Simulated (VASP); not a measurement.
Set up this calculation in VASP 6.6.1, as the native input.

| Item | Value |
| --- | --- |
| Task | relaxation of cell and atoms |
| Functional | PBE |
| Potentials or basis | VASP PAW PBE potentials, release 64 (Te, Pt, W_sv) |
| Cutoff | 600 eV |
| k mesh | 4 × 4 × 2 |
| Occupations | gaussian, width 0.1 eV |
| Spin | no spin polarisation |
| Dipole correction | no |
| Further INCAR settings | ALGO = Normal; EDIFF = 1e-07; IBRION = 2; EDIFFG = -0.04; NSW = 90; ISIF = 3 |

The structure of TePt3W lies in POSCAR:

```
TePt3W
1.0
   -4.6374362080      0.0314281346      0.5035350222
    0.3723300422      4.6664199238     -0.0486568264
    0.1833351096     -0.5192392284     -9.2058904714
Te Pt W
2 6 2
Direct
    0.1444408931      0.0534626916      0.9655431122
    0.0683403414      0.0133165609      0.4686255471
    0.8612989144      0.4890199654      0.3230995343
    0.9478232265      0.4384159597      0.6613824502
    0.4227535383      0.5782713354      0.5097477183
    0.5605745593      0.6932552328      0.0228426370
    0.5268909096      0.9797217428      0.2975816895
    0.6978629155      0.9244445494      0.7539920156
    0.3126786432      0.4318892300      0.2105020867
    0.4573360586      0.3982027317      0.7866832090
```

One way to write it, as run:

INCAR

```
SYSTEM = TePt3W
PREC     = Accurate       ! precision mode
ENCUT    = 600            ! plane-wave cutoff, eV
EDIFF    = 1E-7           ! SCF threshold, eV
ISMEAR   = 0              ! smearing method
SIGMA    = 0.1            ! smearing width, eV
LREAL    = .False.        ! projectors in reciprocal space
LASPH    = .True.         ! aspherical terms in the spheres
NELM     = 60             ! most SCF steps
ALGO     = Normal         ! electronic algorithm
ISIF     = 3              ! what is computed and relaxed
LWAVE    = .False.        ! write WAVECAR
LCHARG   = .False.        ! write CHGCAR
GGA      = PE             ! functional
IBRION   = 2              ! ionic algorithm
NSW      = 90             ! ionic steps
EDIFFG   = -0.04          ! ionic threshold
```

KPOINTS

```
regular mesh
0
Gamma
  4 4 2
  0 0 0
```

Potentials or basis: VASP PAW PBE potentials, release 64 (Te, Pt, W_sv).

The run is started by

```bash
$ cat potpaw_PBE.64/Te/POTCAR potpaw_PBE.64/Pt/POTCAR potpaw_PBE.64/W_sv/POTCAR > POTCAR
$ mpirun -np 1 vasp_std > vasp.out
```

Results of the run:

```yaml
Relaxed_volume: 20.07 Å³/atom
Relaxed_cell: a = 4.651 Å, b = 4.724 Å, c = 9.271 Å, α = 92.83°, β = 98.40°, γ = 93.78°
Space_group_after_relaxing_to_0.1_Å: P1 (No. 1)
Energy_gained_by_relaxing: 14.6 meV/atom
Ionic_steps: 21
Pressure_after_relaxing: 0.0 GPa
Largest_force_after_relaxing: 0.028 eV/Å
Band_gap_on_the_k_mesh: zero (bands 50 and 51 overlap by 0.13 eV)
```

Caveat: spin-orbit coupling is left out, which moves the levels of the heavy elements.

Run time: 59 min on 1 thread of Intel(R) Xeon(R) 6975P-C (Granite Rapids), on a shared host, peak memory 0.54 GiB.
